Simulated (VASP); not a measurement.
Set up this calculation in VASP 6.6.1, as the native input.

| Item | Value |
| --- | --- |
| Task | single point |
| Functional | PBE |
| Potentials or basis | VASP PAW PBE potentials, release 64 (Sc_sv) |
| Cutoff | 520 eV |
| k mesh | 12 × 12 × 12 |
| Occupations | fermi-dirac, width 0.08 eV |
| Spin | no spin polarisation |
| Dipole correction | no |
| Further INCAR settings | ALGO = Normal; EDIFF = 1e-07; NBANDS = 18 |

The structure of Sc lies in POSCAR:

```
Sc
1.0
    0.0000000000      3.2670260426      3.2670260426
    3.2670260426      0.0000000000      3.2670260426
    3.2670260426      3.2670260426      0.0000000000
Sc
2
Direct
   -0.1250000000     -0.1250000000     -0.1250000000
    0.1250000000      0.1250000000      0.1250000000
```

This isn't the form of Sc at room conditions, which is hcp.

One way to write it, as run:

INCAR

```
PREC = Accurate ; ENCUT = 520
EDIFF = 1E-7 ; ISMEAR = -1
SIGMA = 0.08 ; LREAL = False
LASPH = True ; NELM = 100
ALGO = Normal ; ISIF = 2
LWAVE = False ; LCHARG = False
GGA = PE ; NBANDS = 18
```

KPOINTS

```
regular mesh
0
Gamma
  12 12 12
```

Potentials or basis: VASP PAW PBE potentials, release 64 (Sc_sv).

Launch:

```bash
$ cat potpaw_PBE.64/Sc_sv/POTCAR > POTCAR
$ mpirun -np 1 vasp_std > vasp.out
```

Results of the run:

```json
{
 "Pressure": "0.0 GPa",
 "Band gap on the k mesh": "zero (bands 11 and 12 overlap by 0.69 eV)"
}
```

Run time: 2.6 min on 1 thread of Oxide Virtual Turin-like Processor, with other jobs on the host, peak memory 0.21 GiB.
